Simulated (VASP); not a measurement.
Here is a VASP 6.6.1 calculation.

File POSCAR:

```
P
1.0
    3.2837277200      0.0000000000      0.0000000000
    0.0000000000     34.8570309900      0.0000000000
    0.0000000000      0.0000000000      4.6320847100
P
4
Direct
    0.5000000000      0.9702614300      0.9078492800
    0.5000000000      0.0297385700      0.0921507200
    0.0000000000      0.0297385700      0.4078492800
    0.0000000000      0.9702614300      0.5921507200
```

File INCAR.step1:

```
SYSTEM = P
  PREC = Accurate
  ENCUT = 400
  EDIFF = 1E-5
  ISMEAR = 0
  SIGMA = 0.01
  LREAL = .False.
  LASPH = .True.
  NELM = 120
  ALGO = Normal
  ISIF = 2
  LWAVE = .True.
  GGA = PE
  NBANDS = 18
  GGA_COMPAT = .False.
```

Contents of INCAR.step2:

```
SYSTEM = P
  PREC = Accurate
  ENCUT = 400
  EDIFF = 1E-6
  ISMEAR = 0
  SIGMA = 0.01
  LREAL = .False.
  LASPH = .True.
  NELM = 120
  ALGO = Normal
  ISIF = 2
  LWAVE = .False.
  LCHARG = .True.
  GGA = PE
  LHFCALC = .True.
  AEXX = 0.25
  PRECFOCK = Normal
  LELF = .True.
  LVHAR = .True.
  ISTART = 1
  NBANDS = 18
  GGA_COMPAT = .False.
```

Contents of KPOINTS:

```
Automatic mesh
0
Gamma
  6 1 4
  0 0 0
```

Potentials or basis: VASP PAW PBE potentials, release 64 (P).

Launch:

```sh
$ cat potpaw_PBE.64/P/POTCAR > POTCAR
$ cp INCAR.step1 INCAR
$ mpirun -np 1 vasp_std > vasp.out
$ cp INCAR.step2 INCAR
$ mpirun -np 1 vasp_std > vasp.out
```

Problem. Predict the largest force.

Solution. 0.144 eV/Å.

Problem. What does it give for the band gap on the k mesh?

Solution. 2.32 eV.

Forces on the atoms (eV/Å):
```
P    0.000  0.129  0.064
P    0.000 -0.129 -0.064
P    0.000 -0.129  0.064
P    0.000  0.129 -0.064
```

Caveat: there is no dipole correction, which matters where the two faces differ; the PAW data sets were made with another functional, which shifts forces and pressure a little.

The PBE0 single point behind this (4 atoms in its input) needed 70 min (wall time) on one MPI rank of AMD EPYC 7R13. The host was shared with other jobs, which can slow a run.
